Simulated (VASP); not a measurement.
# WO (Pm-3m) in VASP: further runs, part 2 of 2

VASP 6.6.1.

### Step 5. Single point, PBE+U, collinear spin

INCAR

```
SYSTEM = WO
PREC = Accurate
ENCUT = 520
EDIFF = 1E-6
ISMEAR = 0
SIGMA = 0.1
LREAL = .FALSE.
LASPH = .TRUE.
NELM = 150
ALGO = Normal
ISIF = 2
LWAVE = .FALSE.
LCHARG = .TRUE.
ISPIN = 2
MAGMOM = 1 -1 0 0
LORBIT = 11
LMAXMIX = 4
LDAU = .TRUE.
LDAUTYPE = 2
LDAUL = 2 -1
LDAUU = 6.2 0
LDAUJ = 0 0
LDAUPRINT = 1
GGA = PE
LELF = .TRUE.
LVHAR = .TRUE.
NBANDS = 32
```

KPOINTS

```
Automatic mesh
0
G
  14 14 7
  0 0 0
```

POSCAR

```
WO
1.0
    3.0939744924      0.0000000000      3.0939744924
    0.0000000000      3.0939744924      3.0939744924
    0.0000000000      0.0000000000      6.1879489847
W O
2 2
Direct
    1.0000000000      0.0000000000      0.0000000000
    1.0000000000      0.0000000000      0.5000000000
    0.5000000000      0.5000000000      0.7500000000
    0.5000000000      0.5000000000      0.2500000000
```

On the command line:

```console
cat potpaw_PBE.64/W_sv/POTCAR potpaw_PBE.64/O/POTCAR > POTCAR
mpirun -np 1 vasp_std > vasp.out
```

Wall time 6.2 min (1 thread of Intel Xeon Platinum 8559C (Emerald Rapids), shared host); peak memory 0.39 GiB.

Results (log left out):

* Free energy: -20.3663 eV
* Pressure: -28.6 GPa
* Band gap on the k mesh: zero (filled and empty bands overlap)
* Net moment: 0.00 μB per cell
* Site moments: W +1.09, -1.09; O +0.00 μB
* Valence electrons inside the program's atomic spheres: W 11.39; O 4.81

Levels at points of the mesh, in eV from the Fermi level:
Spin up:
| k point | band 16 | band 17 | band 18 | band 19 | band 20 | band 21 | band 22 | band 23 | band 24 | band 25 |
| --- | --- | --- | --- | --- | --- | --- | --- | --- | --- | --- |
| (0.00, 0.00, 0.00) | -3.74 | -3.61 | -3.61 | -3.61 | 1.73 | 1.73 | 1.73 | 2.22 | 2.22 | 3.11 |
| (0.50, 0.00, 0.00) | -3.91 | -3.76 | -3.18 | -0.95 | 0.15 | 0.60 | 0.60 | 2.16 | 2.68 | 2.68 |
Spin down:
```csv
k point,band 16,band 17,band 18,band 19,band 20,band 21,band 22,band 23,band 24,band 25
"(0.00, 0.00, 0.00)",-3.74,-3.61,-3.61,-3.61,1.73,1.73,1.73,2.22,2.22,3.11
"(0.50, 0.00, 0.00)",-3.91,-3.76,-3.18,-0.95,0.15,0.60,0.60,2.16,2.68,2.68
```

Eigenvalues of the final occupation matrices:
```csv
site,spin,trace,eigenvalues
site 1 d,1,2.00,0.24 0.24 0.24 0.65 0.65
site 1 d,2,0.96,0.08 0.08 0.08 0.36 0.36
site 2 d,1,0.96,0.08 0.08 0.08 0.36 0.36
site 2 d,2,2.00,0.24 0.24 0.24 0.65 0.65
```

Caveat: the cell stands under tension; spin-orbit coupling is left out, which moves the levels of the heavy elements.

### Step 6. Relaxation of cell and atoms, PBE+U, collinear spin

This run uses another cell than the first one, of 12.55 Å³/atom.

INCAR

```
PREC     = Accurate       # precision mode
ENCUT    = 600            # plane-wave cutoff, eV
EDIFF    = 1E-7           # SCF threshold, eV
ISMEAR   = 0              # smearing method
SIGMA    = 0.1            # smearing width, eV
LREAL    = F              # projectors in reciprocal space
LASPH    = T              # aspherical terms in the spheres
NELM     = 150            # most SCF steps
ALGO     = Normal         # electronic algorithm
ISIF     = 3              # what is computed and relaxed
LWAVE    = F              # write WAVECAR
LCHARG   = F              # write CHGCAR
ISPIN    = 2              # spin polarisation
MAGMOM   = 2.5 0          # initial moments
LORBIT   = 11             # projections on sites
LMAXMIX  = 4              # l up to which the mixer works
LDAU     = T              # DFT+U
LDAUTYPE = 2            
LDAUL    = 2 -1           # shell
LDAUU    = 6.2 0          # U, eV
LDAUJ    = 0 0          
LDAUPRINT= 1            
GGA      = PE             # functional
IBRION   = 2              # ionic algorithm
NSW      = 80             # ionic steps
EDIFFG   = -0.01          # ionic threshold
```

KPOINTS

```
regular mesh
0
Gamma
  14 14 14
```

POSCAR

```
WO
1.0
    2.9278987875      0.0000000000      0.0000000000
    0.0000000000      2.9278987875      0.0000000000
    0.0000000000      0.0000000000      2.9278987875
W O
1 1
Direct
    0.0000000000      0.0000000000      0.0000000000
    0.5000000000      0.5000000000      0.5000000000
```

Potentials or basis: VASP PAW PBE potentials, release 64 (W_sv, O).

On the command line:

```console
cat potpaw_PBE.64/W_sv/POTCAR potpaw_PBE.64/O/POTCAR > POTCAR
mpirun -np 1 vasp_std > vasp.out
```

Run time: 2 min. Hardware: 1 thread of Intel Xeon Platinum 8559C (Emerald Rapids), shared host; peak memory 0.23 GiB.

The run converged. Its results:

```
Free energy                                           : -10.9789 eV
Relaxed volume                                        : 11.94 Å³/atom
Relaxed cell                                          : a = 2.880 Å, b = 2.880 Å, c = 2.880 Å, α = 90.00°, β = 90.00°, γ = 90.00°
Space group after relaxing (to 0.1 Å)                 : Pm-3m (No. 221)
Energy gained by relaxing                             : 18.8 meV/atom
Ionic steps                                           : 3
Pressure after relaxing                               : -0.1 GPa
Net moment                                            : 1.21 μB per cell
Site moments                                          : W +0.98; O +0.02 μB
Valence electrons inside the program's atomic spheres : W 11.70; O 4.91
```

The path:
```
step  energy change (eV)  largest force (eV/Å)  pressure (GPa)  volume (Å³)
   1              0.0000                0.0000           -9.52        25.10
   2              0.0188                0.0000           13.73        22.49
   3             -0.0377                0.0000           -0.08        23.89
```

Final structure:
```cif
data_structure
_symmetry_space_group_name_H-M 'P 1'
_symmetry_Int_Tables_number 1
_cell_length_a 2.8799
_cell_length_b 2.8799
_cell_length_c 2.8799
_cell_angle_alpha 90.000
_cell_angle_beta 90.000
_cell_angle_gamma 90.000
_cell_volume 23.89
loop_
_atom_site_label
_atom_site_type_symbol
_atom_site_fract_x
_atom_site_fract_y
_atom_site_fract_z
_atom_site_occupancy
W1 W 0.00000 0.00000 0.00000 1
O1 O 0.50000 0.50000 0.50000 1
```

Levels at points of the mesh, in eV from the Fermi level:
Spin up:
```
           k point  band 8  band 9  band 10  band 11  band 12  band 13  band 14  band 15
(0.00, 0.00, 0.00)   -4.91   -4.91    -4.91    -3.52     2.17     2.17     2.17    15.69
(0.50, 0.00, 0.00)   -5.70   -5.37    -0.27     2.19     2.19     2.53     3.52     5.94
(0.50, 0.50, 0.00)   -5.33   -4.43    -1.81    -0.08    -0.08     2.03     6.57     8.03
(0.50, 0.50, 0.50)   -8.70    2.21     2.21     2.30     2.30     2.30     5.51     5.51
```
Spin down:
```
           k point  band 5  band 6  band 7  band 8  band 9  band 10  band 11  band 12  band 13  band 14
(0.00, 0.00, 0.00)  -21.26   -4.83   -4.83   -4.83   -4.64    -4.64    -2.90     4.18     4.18     4.18
(0.50, 0.00, 0.00)  -20.25   -9.81   -5.32   -5.32   -3.81     0.76     3.78     3.78     4.05     4.58
(0.50, 0.50, 0.00)  -20.14   -7.06   -7.06   -4.36   -4.02    -0.22     1.78     1.78     3.78     7.71
(0.50, 0.50, 0.50)  -19.57   -8.12   -8.12   -8.12    3.56     3.56     3.56     3.96     3.96     6.08
```

Eigenvalues of the final occupation matrices:
```tsv
site	spin	trace	eigenvalues
site 1 d	1	2.07	0.26 0.26 0.26 0.64 0.64
site 1 d	2	1.16	0.07 0.07 0.07 0.48 0.48
```

Caveat: spin-orbit coupling is left out, which moves the levels of the heavy elements.

### Step 7. Overview

```csv
task,cell,k mesh,cutoff (eV),gap on the mesh (eV),pressure (GPa),moment (μB)
single point,"a = 2.848 Å, 2 atoms, atomic positions A",14 × 14 × 14,520,none,7.3,1.24
single point,"a = 3.022 Å, 2 atoms, atomic positions A",14 × 14 × 14,520,none,-22.3,1.34
single point,"a = 3.076 Å, 2 atoms, atomic positions A",14 × 14 × 14,520,none,-24.2,1.36
single point,"a = 4.376, b = 4.376, c = 6.188 Å, angles 45.0, 45.0, 60.0°, 4 atoms, atomic positions B",14 × 14 × 7,520,none,-28.6,0.00
relaxation of cell and atoms,"relaxed from a = 2.928 Å, 2 atoms, atomic positions A",14 × 14 × 14,600,none,-0.1,1.21
```

Alike in all rows: level PBE+U; potentials or basis VASP PAW PBE potentials, release 64 (W_sv, O); spin collinear; W d U = 6.2 eV; smearing gaussian 0.1 eV.

Caveats: spin-orbit coupling is left out, which moves the levels of the heavy elements; the cell stands under tension (at least some runs); the cell stands under pressure (at least some runs).

Total energies depend on the potentials used, so only differences within one code and one set of settings carry meaning.
